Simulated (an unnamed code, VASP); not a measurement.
SnSe in VASP and in the unnamed code

```
Sn Se
1.0
     5.73157    0.00000    0.00000
     0.00000   11.76075    0.00000
     0.00000    0.00000    2.97358
Sn Se
4 4
Direct
  0.50000 0.36853 0.99972
  0.50000 0.63147 0.99972
  0.00000 0.86853 0.00028
  0.00000 0.13147 0.00028
  0.50000 0.14034 0.99976
  0.50000 0.85966 0.99976
  0.00000 0.64034 0.00024
  0.00000 0.35966 0.00024
```

Alike in both runs: functional LDA; k mesh 6 × 4 × 12; occupations gaussian, width 0.1 eV; no spin polarisation.

The unnamed code relaxed the structure, and its values are those at the end. VASP's run is a single point on that final structure, the one shown.

|  | VASP | unnamed code |
| --- | --- | --- |
| version | VASP 6.6.1 | unnamed code |
| potentials or method | VASP PAW LDA potentials, release 64 (Sn_d, Se) | scalar-relativistic, plane waves, PAW |
| plane-wave cutoff (eV) | 520 | 420 |
| valence electrons in the cell | 80 | 120 |

|  | VASP | unnamed code | unnamed code less VASP |
| --- | --- | --- | --- |
| gap on the k mesh at the Fermi level (eV) | none | none | - |
| pressure (GPa) | 0.1 | 0.0 | -0.09 |
| rms of the force components (eV/Å) | 0.010 | 0.001 | -0.0095 |

LDA's correlation is that of Perdew and Zunger in VASP and of Perdew and Wang (1992) in the unnamed code. A gap of «none» marks a metal or a gap that the smearing closes. VASP's potentials hold 80 valence electrons a cell and the unnamed code's 120, so a difference there can come from the potentials and not from the codes.

Cost of the runs:

- unnamed code: 8.5 min of wall time on 2 threads of an Arm Neoverse V1, started by `dft run input.yaml --threads 2 --pin off --max-ram 5120MiB --backend cpu --events-out ev --progress --plain --runs-dir out`.

Each time is that of a single run on a host shared with other jobs, which can slow it. The unnamed code's time covers its whole relaxation, of 8 steps. The unnamed code was a development build.
